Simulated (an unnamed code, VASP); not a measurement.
Two plane-wave programs on RbYAgC6N6

```
Rb Y Ag C N
1.0
     0.00000    5.85623    5.85623
     5.85623    0.00000    5.85623
     5.85623    5.85623    0.00000
Rb Y Ag C N
1 1 1 6 6
Direct
  0.25000 0.25000 0.25000
  0.50000 0.50000 0.50000
  0.00000 0.00000 0.00000
  0.80106 0.19894 0.19894
  0.80106 0.19894 0.80106
  0.80106 0.80106 0.19894
  0.19894 0.80106 0.80106
  0.19894 0.80106 0.19894
  0.19894 0.19894 0.80106
  0.70098 0.29902 0.29902
  0.70098 0.29902 0.70098
  0.70098 0.70098 0.29902
  0.29902 0.70098 0.70098
  0.29902 0.70098 0.29902
  0.29902 0.29902 0.70098
```

Alike in both runs: task relaxation of cell and atoms; functional PBE; k mesh 6 × 6 × 6; occupations gaussian, width 0.1 eV; collinear spin.

|  | VASP | unnamed code |
| --- | --- | --- |
| version | VASP 6.6.1 | unnamed code |
| potentials or method | VASP PAW PBE potentials, release 64 (Rb_sv, Y_sv, Ag, C, N) | scalar-relativistic, plane waves, PAW |
| plane-wave cutoff (eV) | 600 | 420 |
| valence electrons in the cell | 85 | 93 |

```csv
,VASP,unnamed code,unnamed code less VASP
"gap on the k mesh at the Fermi level, each at its own relaxed structure (eV)",none,none,-
net moment per atom (μB),0.07,0.07,0.000
size of the moment on the site where the two differ most (μB),0.07,0.03,-0.036
relaxed volume (Å³/atom),26.88,26.94,+0.056
relaxed length of the cell vector where the two differ most in proportion (Å),8.292,8.298,+0.0057
```

Site moments also hang on the region over which each program counts them. A gap of «none» marks a metal or a gap that the smearing closes. VASP's potentials hold 85 valence electrons a cell and the unnamed code's 93, so a difference there can come from the potentials and not from the codes.

Noted on VASP's run: the standard files for N, O and F lose accuracy on very short bonds.

Run times:

- unnamed code: 279 s of wall time on 1 thread of an AMD EPYC 7B13 (Zen 3), started by `dft run input.yaml --threads 1 --pin off --max-ram 2560MiB --backend cpu --events-out ev --progress --plain --runs-dir out`.

Each time is that of a single run on a host shared with other jobs, which can slow it. The unnamed code's time covers its whole relaxation, of 4 steps. The unnamed code was a development build.
